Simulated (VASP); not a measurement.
# Se (Fm-3m) in VASP: single point with PBEsol

Aim: the single point of Se with PBEsol.

Everything below comes from runs of VASP 6.6.1. Logs are shortened: lines on timing, memory, paths and dates and some standing lists are left out, and cuts for length are marked.

**1. The cell of the first run**

The structure is cubic, space group Fm-3m (No. 225). Conventional cell: a = 6.121 Å, b = 6.121 Å, c = 6.121 Å, α = 90.00°, β = 90.00°, γ = 90.00°. Within 5.7 Å of Se (site symmetry m-3m) lie 12 Se at 4.33 Å.

This isn't the form of Se at room conditions, which is trigonal, of chains.

**2. Single point, PBEsol**

File INCAR:

```
PREC = Accurate
ENCUT = 500
EDIFF = 1E-6
ISMEAR = -1
SIGMA = 0.1
LREAL = False
LASPH = True
NELM = 120
ALGO = Normal
ISIF = 2
LWAVE = False
LCHARG = False
GGA = PS
NBANDS = 9
GGA_COMPAT = False
```

File KPOINTS:

```
regular mesh
0
Gamma
  5 5 5
```

File POSCAR:

```
Se
1.0
    0.0000000000      3.0606500000      3.0606500000
    3.0606500000      0.0000000000      3.0606500000
    3.0606500000      3.0606500000      0.0000000000
Se
1
Direct
    0.5000000000      0.5000000000      0.5000000000
```

Potentials or basis: VASP PAW PBE potentials, release 64 (Se).

On the command line:

```sh
$ cat potpaw_PBE.64/Se/POTCAR > POTCAR
$ mpirun -np 1 vasp_std > vasp.out
```

OUTCAR:

```text
PREC = Accurate
   ENCUT = 500
   EDIFF = 1E-6
   ISMEAR = -1
   LREAL = False
   LASPH = True
   NELM = 120
   ISIF = 2
   GGA = PS

 ion  position               nearest neighbor table
   1  0.500  0.500  0.500-

  LATTYP: Found a face centered cubic cell.
 ALAT       =     6.1213000000

  Lattice vectors:

 A1 = (   0.0000000000,   3.0606500000,   3.0606500000)
 A2 = (   3.0606500000,   0.0000000000,   3.0606500000)
 A3 = (   3.0606500000,   3.0606500000,   0.0000000000)

Analysis of symmetry for initial positions (statically):
=====================================================================
 Subroutine PRICEL returns:
 Original cell was already a primitive cell.

 Routine SETGRP: Setting up the symmetry group for a
 face centered cubic supercell.

 Subroutine GETGRP returns: Found 48 space group operations
 (whereof 48 operations were pure point group operations)
 out of a pool of 48 trial point group operations.

The static configuration has the point symmetry O_h .

Analysis of symmetry for dynamics (positions and initial velocities):
=====================================================================
 Subroutine PRICEL returns:
 Original cell was already a primitive cell.

 Routine SETGRP: Setting up the symmetry group for a
 face centered cubic supercell.

 Subroutine GETGRP returns: Found 48 space group operations
 (whereof 48 operations were pure point group operations)
 out of a pool of 48 trial point group operations.

The dynamic configuration has the point symmetry O_h .

 Subroutine INISYM returns: Found 48 space group operations
 (whereof 48 operations are pure point group operations),
 and found     1 'primitive' translations

----------------------------------------------------------------------------------------

                                     Primitive cell

  volume of cell :      57.3418

  direct lattice vectors                    reciprocal lattice vectors
     0.000000000  3.060650000  3.060650000    -0.163363991  0.163363991  0.163363991
     3.060650000  0.000000000  3.060650000     0.163363991 -0.163363991  0.163363991
     3.060650000  3.060650000  0.000000000     0.163363991  0.163363991 -0.163363991

  length of vectors
     4.328412740  4.328412740  4.328412740     0.282954733  0.282954733  0.282954733

  position of ions in fractional coordinates (direct lattice)
     0.500000000  0.500000000  0.500000000

  ion indices of the primitive-cell ions
   primitive index   ion index
                 1           1

----------------------------------------------------------------------------------------

 KPOINTS: regular mesh

Automatic generation of k-mesh.
 Grid dimensions read from file:
 generate k-points for:    5    5    5

 Generating k-lattice:

  Cartesian coordinates                     Fractional coordinates (reciprocal lattice)
    -0.032672798  0.032672798  0.032672798     0.200000000  0.000000000  0.000000000
     0.032672798 -0.032672798  0.032672798     0.000000000  0.200000000  0.000000000
     0.032672798  0.032672798 -0.032672798     0.000000000  0.000000000  0.200000000

  Length of vectors
     0.056590947  0.056590947  0.056590947

  Shift w.r.t. Gamma in fractional coordinates (k-lattice)
     0.000000000  0.000000000  0.000000000

 Subroutine IBZKPT returns following result:
 ===========================================

 Found     10 irreducible k-points:

 Following reciprocal coordinates:
            Coordinates               Weight
  0.000000  0.000000  0.000000      1.000000
  0.200000  0.000000  0.000000      8.000000
  0.400000  0.000000  0.000000      8.000000
  0.200000  0.200000  0.000000      6.000000
  0.400000  0.200000  0.000000     24.000000
 -0.400000  0.200000  0.000000     24.000000
 -0.200000  0.200000  0.000000     12.000000
  0.400000  0.400000  0.000000      6.000000
 -0.400000  0.400000  0.000000     12.000000
 -0.400000  0.400000  0.200000     24.000000
   k-points           NKPTS =     10   k-points in BZ     NKDIM =     10   number of bands    NBANDS=      9
   number of dos      NEDOS =    301   number of ions     NIONS =      1
   total plane-waves  NPLWV =  32768
   dimension x,y,z NGX =    32 NGY =   32 NGZ =   32
   dimension x,y,z NGXF=    64 NGYF=   64 NGZF=   64
   ions per type =               1
   NGX,Y,Z   is equivalent  to a cutoff of  12.29, 12.29, 12.29 a.u.
   NGXF,Y,Z  is equivalent  to a cutoff of  24.58, 24.58, 24.58 a.u.
 SYSTEM =  unknown system
   PREC   = accura    normal or accurate (medium, high low for compatibility)
   ISTART =      0    job   : 0-new  1-cont  2-samecut
   ICHARG =      2    charge: 1-file 2-atom 10-const
   ISPIN  =      1    spin polarized calculation?
   LNONCOLLINEAR =      F non collinear calculations
   LSORBIT =      F    spin-orbit coupling
   LASPH  =      T    aspherical Exc in radial PAW
   ENCUT  =  500.0 eV  36.75 Ry    6.06 a.u.   7.89  7.89  7.89*2*pi/ulx,y,z
   NELM   =    120;   NELMIN=  2; NELMDL= -5     # of ELM steps
   EDIFF  = 0.1E-05   stopping-criterion for ELM
   LREAL  =      F    real-space projection
   EDIFFG = 0.1E-04   stopping-criterion for IOM
   NSW    =      0    number of steps for IOM
   IBRION =     -1    ionic relax: 0-MD 1-quasi-New 2-CG
   NFREE  =      0    steps in history (QN), initial steepest desc. (CG)
   ISIF   =      2    stress and relaxation
   ISYM   =      2    0-nonsym 1-usesym 2-fastsym
   POTIM  = 0.5000    time-step for ionic-motion
   TEBEG  =    0.0;   TEEND  =   0.0 temperature during run
   PSTRESS=    0.0 pullay stress
   NELECT =       6.0000    total number of electrons
   NUPDOWN=      -1.0000    fix difference up-down
   EMIN   =  10.00;   EMAX   =-10.00  energy-range for DOS
   EFERMI =   0.00;   METHOD = LEGACY
   ISMEAR =    -1;   SIGMA  =   0.10  broadening in eV -4-tet -1-fermi 0-gaus
   EFERMI_NEDOS =   21; number of points for ismear=-14 and -15
   IALGO  =     38    algorithm
   IMIX   =      4    mixing-type and parameters
     AMIX     =   0.40;   BMIX     =  1.00
     AMIX_MAG =   1.60;   BMIX_MAG =  1.00
  volume/ion in A,a.u.               =      57.34       386.96
  Fermi-wavevector in a.u.,A,eV,Ry     =   0.771439  1.457808  8.097073  0.595118
  Thomas-Fermi vector in A             =   1.872857
   LORBIT       =      0    0 simple, 1 ext, 2 COOP (PROOUT), +10 PAW based schemes
   GGA     = PS    functional components
   LHFCALC =     F    Hartree Fock is set to
   AEXX    =    0.0000 exact exchange contribution
   IVDW    =     0    specifies the selected vdW correction
   LEPSILON=     F    determine dielectric tensor
   LRPA    =     F    only Hartree local field effects (RPA)
 non-spin polarized calculation
  energy-cutoff  :      500.00
  volume of cell :       57.34
 maximum number of plane-waves:      1476
   NGX = 15   NGY = 15   NGZ = 15

 number of electron       6.0000001 magnetization

 Free energy of the ion-electron system (eV)
  ---------------------------------------------------
  ext. energy  EPLUGINS =         0.00000000
  ---------------------------------------------------
  free energy    TOTEN  =        -1.14086606 eV

  energy without entropy =       -0.98351987  energy(sigma->0) =       -1.06219296

 E-fermi :  -2.7422     XC(G=0):  -6.4387

 val. band max:       -2.7562991028   @ k =   0.4000   0.2000   0.0000
 cond. band min:      -2.6438448587   @ k =   0.4000   0.2000   0.0000
 fundamental gap:      0.1124542441
 Fermi energy:        -2.7422318701

 k-point     1 :       0.0000    0.0000    0.0000
  band No.  band energies     occupation
      1     -14.1637      2.00000
      2      -2.2815      0.01975
      3      -2.2815      0.01975
      4      -2.2815      0.01975
      5       2.2538      0.00000
      6       7.6892      0.00000
      7       7.6892      0.00000
      8       7.6892      0.00000
      9      10.0992      0.00000

 k-point     2 :       0.2000    0.0000    0.0000
  band No.  band energies     occupation
      1     -14.0802      2.00000
      2      -3.0565      1.91721
      3      -2.3557      0.04105
      4      -2.3557      0.04105
      5       3.2653      0.00000
      6       6.7390      0.00000
      7       7.9105      0.00000
      8       7.9105      0.00000
      9       9.5164      0.00000

 k-point     3 :       0.4000    0.0000    0.0000
  band No.  band energies     occupation
      1     -13.9378      2.00000
      2      -3.9833      1.99999
      3      -2.4687      0.12186
      4      -2.4687      0.12186
      5       4.0903      0.00000
      6       6.9361      0.00000
      7       7.4215      0.00000
      8       7.4215      0.00000
      9      10.0906      0.00000

 k-point     4 :       0.2000    0.2000    0.0000
  band No.  band energies     occupation
      1     -14.0527      2.00000
      2      -3.0356      1.89899
      3      -2.5105      0.17947
      4      -2.5105      0.17947
      5       3.5988      0.00000
      6       6.2072      0.00000
      7       7.6545      0.00000
      8       8.4463      0.00000
      9       8.4463      0.00000

 k-point     5 :       0.4000    0.2000    0.0000
  band No.  band energies     occupation
      1     -13.9294      2.00000
      2      -3.6993      1.99986
      3      -2.7563      1.07022
      4      -2.6438      0.54425
      5       4.5629      0.00000
      6       5.9293      0.00000
      7       6.7342      0.00000
      8       8.4578      0.00000
      9       9.9725      0.00000

 k-point     6 :      -0.4000    0.2000    0.0000
  band No.  band energies     occupation
      1     -13.8797      2.00000
      2      -3.8995      1.99998
      3      -3.0137      1.87578
      4      -2.5821      0.33558
      5       5.0028      0.00000
      6       5.8531      0.00000
      7       7.1876      0.00000
      8       8.0189      0.00000
      9      10.9080      0.00000

 k-point     7 :      -0.2000    0.2000    0.0000
  band No.  band energies     occupation
      1     -13.9763      2.00000
      2      -3.5101      1.99908
      3      -2.8181      1.36200
      4      -2.4041      0.06578
      5       4.4543      0.00000
      6       6.3640      0.00000
      7       6.7654      0.00000
      8       8.2324      0.00000
      9       8.8186      0.00000

 k-point     8 :       0.4000    0.4000    0.0000
  band No.  band energies     occupation
      1     -13.8650      2.00000
      2      -3.8381      1.99997
      3      -2.8452      1.47352
      4      -2.8452      1.47352
      5       4.0188      0.00000
      6       5.0545      0.00000
      7       7.9071      0.00000
      8      10.4163      0.00000
      9      10.4163      0.00000

 k-point     9 :      -0.4000    0.4000    0.0000
  band No.  band energies     occupation
      1     -13.8338      2.00000
      2      -3.7848      1.99994
      3      -3.2448      1.98695
      4      -2.8105      1.32872
      5       4.3568      0.00000
      6       5.5046      0.00000
      7       7.7984      0.00000
      8       9.6515      0.00000
      9      10.1180      0.00000

 k-point    10 :      -0.4000    0.4000    0.2000
  band No.  band energies     occupation
      1     -13.8516      2.00000
      2      -3.6842      1.99984
      3      -3.2491      1.98749
      4      -2.8345      1.43106
      5       5.0567      0.00000
      6       6.0996      0.00000
      7       6.4088      0.00000
      8       8.6148      0.00000
      9      10.7636      0.00000

------------------------ aborting loop because EDIFF is reached ----------------------------------------

  FORCE on cell =-STRESS in cart. coord.  units (eV):
  Direction    XX          YY          ZZ          XY          YZ          ZX
  --------------------------------------------------------------------------------------
  -------------------------------------------------------------------------------------
  Total       -1.7365716     -1.7365716     -1.7365716      0.0000000      0.0000000      0.0000000
  in kB      -48.5212839    -48.5212839    -48.5212839      0.0000000      0.0000000      0.0000000
  external PRESSURE =     -48.5212839 kB  Pullay stress =       0.0000000 kB

 VOLUME and BASIS-vectors are now :
 -----------------------------------------------------------------------------
  energy-cutoff  :      500.00
  volume of cell :       57.34
      direct lattice vectors                 reciprocal lattice vectors
     0.000000000  3.060650000  3.060650000    -0.163363991  0.163363991  0.163363991
     3.060650000  0.000000000  3.060650000     0.163363991 -0.163363991  0.163363991
     3.060650000  3.060650000  0.000000000     0.163363991  0.163363991 -0.163363991

 POSITION                                       TOTAL-FORCE (eV/Angst)
 -----------------------------------------------------------------------------------
      3.06065      3.06065      3.06065         0.000000      0.000000     -0.000000
 -----------------------------------------------------------------------------------
    total drift:                               -0.000000     -0.000000      0.000000

  FREE ENERGIE OF THE ION-ELECTRON SYSTEM (eV)
  ---------------------------------------------------
  free  energy   TOTEN  =        -1.1408660558 eV

  energy  without entropy=       -0.9835198736  energy(sigma->0) =       -1.06219296
```

Wall time 4.8 s (1 thread of AMD EPYC 7R13 (Zen 3), shared host); peak memory 0.14 GiB.

What came out:

* Free energy: -1.1409 eV
* Pressure: -4.9 GPa
* Band gap on the k mesh: zero (bands 3 and 4 overlap by 0.56 eV)

Caveat: the cell stands under tension; the nearest neighbours stand farther apart than a usual bond; the PAW data sets were made with another functional, which shifts forces and pressure a little.

The gap in the log of VASP goes by the Fermi energy; the results here count the filled bands.